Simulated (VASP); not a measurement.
# Nb3Si2O (P4/mbm) in VASP: notebook, part 2 of 2

VASP 6.6.1. The steps go on from the part before.

## Step 3: Single point, PBE, collinear spin, zero start

INCAR reads:

```
SYSTEM = Nb3Si2O
PREC = Accurate ; ENCUT = 520
EDIFF = 1E-6 ; ISMEAR = 0
SIGMA = 0.1 ; LREAL = .FALSE.
LASPH = .TRUE. ; NELM = 150
ALGO = Normal ; ISIF = 2
LWAVE = .FALSE. ; LCHARG = .FALSE.
ISPIN = 2 ; MAGMOM = 0 0 0 0 0 0 0 0 0 0 0 0
LORBIT = 11 ; LMAXMIX = 4
GGA = PE ; NBANDS = 69
```

KPOINTS reads:

```
regular mesh
0
G
  4 4 4
  0 0 0
```

POSCAR reads:

```
Nb3Si2O
1.0
    6.4551944329      0.0000000000      0.0000000000
    0.0000000000      6.4551944329      0.0000000000
    0.0000000000      0.0000000000      4.1496159637
Nb Si O
6 4 2
Direct
    0.5000000000      0.5000000000      0.0000000000
    0.8150703178      0.3150703178      0.5000000000
    0.0000000000      0.0000000000      0.0000000000
    0.1849296822      0.6849296822      0.5000000000
    0.3150703178      0.1849296822      0.5000000000
    0.6849296822      0.8150703178      0.5000000000
    0.1273042837      0.3726957163      0.0000000000
    0.8726957163      0.6273042837      0.0000000000
    0.3726957163      0.8726957163      0.0000000000
    0.6273042837      0.1273042837      0.0000000000
    0.5000000000      0.5000000000      0.5000000000
    0.0000000000      0.0000000000      0.5000000000
```

Potentials or basis: VASP PAW PBE potentials, release 64 (Nb_sv, Si, O).

Started as:

```sh
$ cat potpaw_PBE.64/Nb_sv/POTCAR potpaw_PBE.64/Si/POTCAR potpaw_PBE.64/O/POTCAR > POTCAR
$ mpirun -np 1 vasp_std > vasp.out
```

OUTCAR:

```text
SYSTEM = Nb3Si2O
   PREC = Accurate
   ENCUT = 520
   EDIFF = 1E-6
   ISMEAR = 0
   LREAL = .FALSE.
   LASPH = .TRUE.
   NELM = 150
   ISIF = 2
   ISPIN = 2
   LORBIT = 11
   GGA = PE

 ion  position               nearest neighbor table
   1  0.500  0.500  0.000-  11 2.07  11 2.07   9 2.54  10 2.54   7 2.54   8 2.54
   2  0.815  0.315  0.500-  11 2.36  12 2.36  10 2.69  10 2.69   7 2.92   7 2.92   8 2.92   8 2.92

   3  0.000  0.000  0.000-  12 2.07  12 2.07   9 2.54  10 2.54   7 2.54   8 2.54
   4  0.185  0.685  0.500-  11 2.36  12 2.36   9 2.69   9 2.69   7 2.92   7 2.92   8 2.92   8 2.92
[... 5 lines left out ...]
   7  0.127  0.373  0.000-   8 2.32   3 2.54   1 2.54   5 2.69   5 2.69   4 2.92   2 2.92   4 2.92
                             2 2.92
   8  0.873  0.627  0.000-   7 2.32   3 2.54   1 2.54   6 2.69   6 2.69   4 2.92   2 2.92   4 2.92
                             2 2.92
   9  0.373  0.873  0.000-  10 2.32   3 2.54   1 2.54   4 2.69   4 2.69   5 2.92   6 2.92   5 2.92
                             6 2.92
  10  0.627  0.127  0.000-   9 2.32   3 2.54   1 2.54   2 2.69   2 2.69   5 2.92   6 2.92   5 2.92
                             6 2.92
  11  0.500  0.500  0.500-   1 2.07   1 2.07   4 2.36   5 2.36   6 2.36   2 2.36
  12  0.000  0.000  0.500-   3 2.07   3 2.07   4 2.36   5 2.36   6 2.36   2 2.36

  LATTYP: Found a simple tetragonal cell.
 ALAT       =     6.4551944329
 C/A-ratio  =     0.6428336136

  Lattice vectors:

 A1 = (   6.4551944329,   0.0000000000,   0.0000000000)
 A2 = (   0.0000000000,   6.4551944329,   0.0000000000)
 A3 = (   0.0000000000,   0.0000000000,   4.1496159637)

Analysis of symmetry for initial positions (statically):
=====================================================================
 Subroutine PRICEL returns:
 Original cell was already a primitive cell.

 Routine SETGRP: Setting up the symmetry group for a
 simple tetragonal supercell.

 Subroutine GETGRP returns: Found 16 space group operations
[... 2659 lines left out ...]

  FORCE on cell =-STRESS in cart. coord.  units (eV):
  Direction    XX          YY          ZZ          XY          YZ          ZX
  --------------------------------------------------------------------------------------
  -------------------------------------------------------------------------------------
  Total       -0.9897903     -0.9897903      0.3990684      0.0000000     -0.0000000      0.0000000
  in kB       -9.1712219     -9.1712219      3.6976971      0.0000000     -0.0000000      0.0000000
  external PRESSURE =      -4.8815823 kB  Pullay stress =       0.0000000 kB

 VOLUME and BASIS-vectors are now :
 -----------------------------------------------------------------------------
  energy-cutoff  :      520.00
  volume of cell :      172.91
      direct lattice vectors                 reciprocal lattice vectors
     6.455194433  0.000000000  0.000000000     0.154914001  0.000000000  0.000000000
     0.000000000  6.455194433  0.000000000     0.000000000  0.154914001  0.000000000
     0.000000000  0.000000000  4.149615964     0.000000000  0.000000000  0.240986156

 POSITION                                       TOTAL-FORCE (eV/Angst)
 -----------------------------------------------------------------------------------
      3.22760      3.22760      0.00000         0.000000      0.000000     -0.000000
      5.26144      2.03384      2.07481         0.039083      0.039083     -0.000000
      0.00000      0.00000      0.00000         0.000000      0.000000     -0.000000
      1.19376      4.42135      2.07481        -0.039083     -0.039083     -0.000000
      2.03384      1.19376      2.07481         0.039083     -0.039083      0.000000
      4.42135      5.26144      2.07481        -0.039083      0.039083     -0.000000
      0.82177      2.40582      0.00000        -0.014834      0.014834      0.000000
      5.63342      4.04937      0.00000         0.014834     -0.014834     -0.000000
      2.40582      5.63342      0.00000         0.014834      0.014834     -0.000000
      4.04937      0.82177      0.00000        -0.014834     -0.014834     -0.000000
      3.22760      3.22760      2.07481         0.000000      0.000000     -0.000000
      0.00000      0.00000      2.07481         0.000000      0.000000     -0.000000
 -----------------------------------------------------------------------------------
    total drift:                                0.000000     -0.000000     -0.000000

  FREE ENERGIE OF THE ION-ELECTRON SYSTEM (eV)
  ---------------------------------------------------
  free  energy   TOTEN  =      -101.8229255355 eV

  energy  without entropy=     -101.7886345485  energy(sigma->0) =     -101.80578004

 total charge

# of ion       s       p       d       tot
------------------------------------------
    1        2.177   6.050   2.576  10.802
    2        2.135   5.985   2.431  10.551
    3        2.177   6.050   2.576  10.802
    4        2.135   5.985   2.431  10.551
    5        2.135   5.985   2.431  10.551
    6        2.135   5.985   2.431  10.551
    7        0.750   0.966   0.000   1.715
    8        0.750   0.966   0.000   1.715
    9        0.750   0.966   0.000   1.715
   10        0.750   0.966   0.000   1.715
   11        1.555   3.478   0.000   5.033
   12        1.555   3.478   0.000   5.033
--------------------------------------------------
tot         19.001  46.857  14.877  80.735

 magnetization (x)

# of ion       s       p       d       tot
------------------------------------------
    1        0.000   0.000   0.000   0.000
    2       -0.000  -0.000   0.000   0.000
    3        0.000   0.000   0.000   0.000
    4       -0.000  -0.000   0.000   0.000
    5       -0.000  -0.000   0.000   0.000
    6       -0.000  -0.000   0.000   0.000
    7       -0.000   0.000   0.000   0.000
    8       -0.000   0.000   0.000   0.000
    9       -0.000   0.000   0.000   0.000
   10       -0.000   0.000   0.000   0.000
   11        0.000  -0.000   0.000  -0.000
   12        0.000  -0.000   0.000  -0.000
--------------------------------------------------
tot          0.000  -0.000   0.000   0.000
```

stdout:

```text
POSCAR found type information on POSCAR NbSiO
 POSCAR found :  3 types and      12 ions
 scaLAPACK will be used
 LDA part: xc-table for (Slater+PW92), standard interpolation
 POSCAR, INCAR and KPOINTS ok, starting setup
 FFT: planning ... GRIDC
 FFT: planning ... GRID_SOFT
 FFT: planning ... GRID
 WAVECAR not read
 entering main loop
```

It took 9.8 min on 1 thread of Intel Xeon 8481C, shared host; peak memory 0.49 GiB.

Results:

```
Free energy                                           : -101.8229 eV
Pressure                                              : -0.5 GPa
Largest force                                         : 0.055 eV/Å
Band gap on the k mesh                                : zero (filled and empty bands overlap)
Net moment                                            : 0.00 μB per cell
Valence electrons inside the program's atomic spheres : Nb 10.80, 10.55 (each value once); Si 1.72; O 5.03
```

Forces on the atoms (eV/Å):
```
Nb   0.000  0.000  0.000
Nb   0.039  0.039  0.000
Nb   0.000  0.000  0.000
Nb  -0.039 -0.039  0.000
Nb   0.039 -0.039  0.000
Nb  -0.039  0.039  0.000
Si  -0.015  0.015  0.000
Si   0.015 -0.015  0.000
Si   0.015  0.015  0.000
Si  -0.015 -0.015  0.000
O    0.000  0.000  0.000
O    0.000  0.000  0.000
```

Caveat: the k points lie up to 0.38 Å⁻¹ apart, too coarse for converged energies and pressures of a metal.

## Step 4: Relaxation of cell and atoms, PBE

INCAR reads:

```
SYSTEM = Nb3Si2O
ALGO = Fast ; EDIFF = 1E-6
EDIFFG = -0.01 ; ENCUT = 600
GGA = PE ; IBRION = 2
ISIF = 3 ; ISMEAR = 0
KPAR = 4 ; LASPH = .TRUE.
LCHARG = .FALSE. ; LREAL = .FALSE.
LWAVE = .FALSE. ; NELM = 100
NSW = 100 ; PREC = Accurate
SIGMA = 0.1
```

KPOINTS reads:

```
k-points
0
G
  6 6 8
  0 0 0
```

POSCAR is that of step 3.

Started as:

```sh
$ cat potpaw_PBE.64/Nb_sv/POTCAR potpaw_PBE.64/Si/POTCAR potpaw_PBE.64/O/POTCAR > POTCAR
$ mpirun -np 4 vasp_std > vasp.out
```

Run time: 62 min. Hardware: 4 MPI ranks of Oxide Virtual Turin-like, shared host; peak memory 0.68 GiB.

Results (log left out):

* Free energy: -101.7659 eV
* Relaxed volume: 14.36 Å³/atom
* Relaxed cell: a = 6.448 Å, b = 6.448 Å, c = 4.145 Å, α = 90.00°, β = 90.00°, γ = 90.00°
* Space group after relaxing (to 0.1 Å): P4/mbm (No. 127)
* Energy gained by relaxing: 0.6 meV/atom
* Ionic steps: 8
* Pressure after relaxing: 0.0 GPa
* Largest force after relaxing: 0.004 eV/Å
* Band gap on the k mesh: zero (bands 53 and 54 overlap by 1.17 eV)

Forces on the atoms (eV/Å):
```
Nb   0.000  0.000  0.000
Nb  -0.003 -0.003  0.000
Nb   0.000  0.000  0.000
Nb   0.003  0.003  0.000
Nb  -0.003  0.003  0.000
Nb   0.003 -0.003  0.000
Si  -0.001  0.001  0.000
Si   0.001 -0.001  0.000
Si   0.001  0.001  0.000
Si  -0.001 -0.001  0.000
O    0.000  0.000  0.000
O    0.000  0.000  0.000
```

Step by step:
| step | energy change (eV) | largest force (eV/Å) | pressure (GPa) | volume (Å³) |
| --- | --- | --- | --- | --- |
| 1 | 0.0000 | 0.1134 | -0.39 | 172.91 |
| 2 | -0.0021 | 0.0998 | 0.52 | 172.03 |
| 3 | -0.0021 | 0.1055 | 0.43 | 172.13 |
| 4 | -0.0041 | 0.0820 | 0.32 | 172.17 |
| 5 | -0.0068 | 0.0548 | 0.03 | 172.27 |
| 6 | -0.0068 | 0.0585 | 0.01 | 172.28 |
| 7 | -0.0076 | 0.0113 | -0.01 | 172.32 |
| 8 | -0.0077 | 0.0039 | -0.02 | 172.33 |

Final structure:
```yaml
crystal:
  lattice:
    - [6.44783, 0.00000, 0.00000]
    - [0.00000, 6.44783, 0.00000]
    - [0.00000, 0.00000, 4.14511]
  atoms:
    - { symbol: Nb, position: [0.50000, 0.50000, 0.00000] }
    - { symbol: Nb, position: [0.81850, 0.31850, 0.50000] }
    - { symbol: Nb, position: [0.00000, 0.00000, 0.00000] }
    - { symbol: Nb, position: [0.18150, 0.68150, 0.50000] }
    - { symbol: Nb, position: [0.31850, 0.18150, 0.50000] }
    - { symbol: Nb, position: [0.68150, 0.81850, 0.50000] }
    - { symbol: Si, position: [0.12782, 0.37218, 0.00000] }
    - { symbol: Si, position: [0.87218, 0.62782, 0.00000] }
    - { symbol: Si, position: [0.37218, 0.87218, 0.00000] }
    - { symbol: Si, position: [0.62782, 0.12782, 0.00000] }
    - { symbol: O, position: [0.50000, 0.50000, 0.50000] }
    - { symbol: O, position: [0.00000, 0.00000, 0.50000] }
```

Levels at points of the mesh, in eV from the Fermi level:
| k point | band 50 | band 51 | band 52 | band 53 | band 54 | band 55 | band 56 | band 57 |
| --- | --- | --- | --- | --- | --- | --- | --- | --- |
| (0.00, 0.00, 0.00) | -1.37 | -0.35 | -0.33 | -0.31 | -0.31 | -0.05 | 0.44 | 0.56 |
| (0.50, 0.00, 0.00) | -1.13 | -0.41 | -0.41 | -0.29 | -0.29 | 0.14 | 0.14 | 0.70 |
| (0.50, 0.50, 0.00) | -1.32 | -0.71 | -0.71 | -0.29 | -0.29 | -0.24 | -0.24 | 0.29 |
| (0.00, 0.00, 0.50) | -0.46 | -0.46 | -0.43 | -0.33 | -0.25 | -0.25 | 0.64 | 0.92 |
| (0.50, 0.00, 0.50) | -0.46 | -0.35 | -0.35 | 0.43 | 0.43 | 0.50 | 0.50 | 1.16 |
| (0.50, 0.50, 0.50) | -0.58 | -0.19 | -0.19 | 0.66 | 0.66 | 0.85 | 0.85 | 0.98 |
